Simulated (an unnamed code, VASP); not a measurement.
# BaTiO3: VASP beside the unnamed code

```
Ba Ti O
1.0
     4.95592    0.00000    0.00000
    -2.47796    4.29195    0.00000
     0.00000    0.00000    5.82171
Ba Ti O
1 1 3
Direct
  0.00000 0.00000 0.00000
  0.00000 0.00000 0.50000
  0.50000 0.00000 0.00000
  0.00000 0.50000 0.00000
  0.50000 0.50000 0.00000
```

Alike in both runs: functional PBE; k mesh 6 × 6 × 4; occupations gaussian, width 0.1 eV; collinear spin.

The unnamed code relaxed the structure, and its values are those at the end. VASP's run is a single point on that final structure, the one shown.

|  | VASP | unnamed code |
| --- | --- | --- |
| version | VASP 6.6.1 | unnamed code |
| potentials or method | VASP PAW PBE potentials, release 64 (Ba_sv, Ti_sv, O) | scalar-relativistic, plane waves, PAW |
| plane-wave cutoff (eV) | 520 | 420 |
| valence electrons in the cell | 40 | 40 |

```csv
,VASP,unnamed code,unnamed code less VASP
gap on the k mesh at the Fermi level (eV),none,none,-
pressure (GPa),1.5,0.1,-1.42
net moment per atom (μB),0.03,0.52,+0.493
size of the moment on the site where the two differ most (μB),0.00,2.22,+2.224
```

The net moments are unlike, so the other rows may belong to different states. Site moments also hang on the region over which each program counts them. A gap of «none» marks a metal or a gap that the smearing closes.

Spin-orbit coupling is off throughout.

Run times:

- unnamed code: 129 s of wall time on 1 thread of an Intel Xeon Platinum 8375C (Ice Lake), started by `dft run input.yaml --threads 1 --pin off --max-ram 2560MiB --backend cpu --events-out ev --progress --plain --runs-dir out`.

Each run was timed once on a host shared with other jobs, which can slow it. The unnamed code's time covers its whole relaxation, of 9 steps. The unnamed code was a development build.
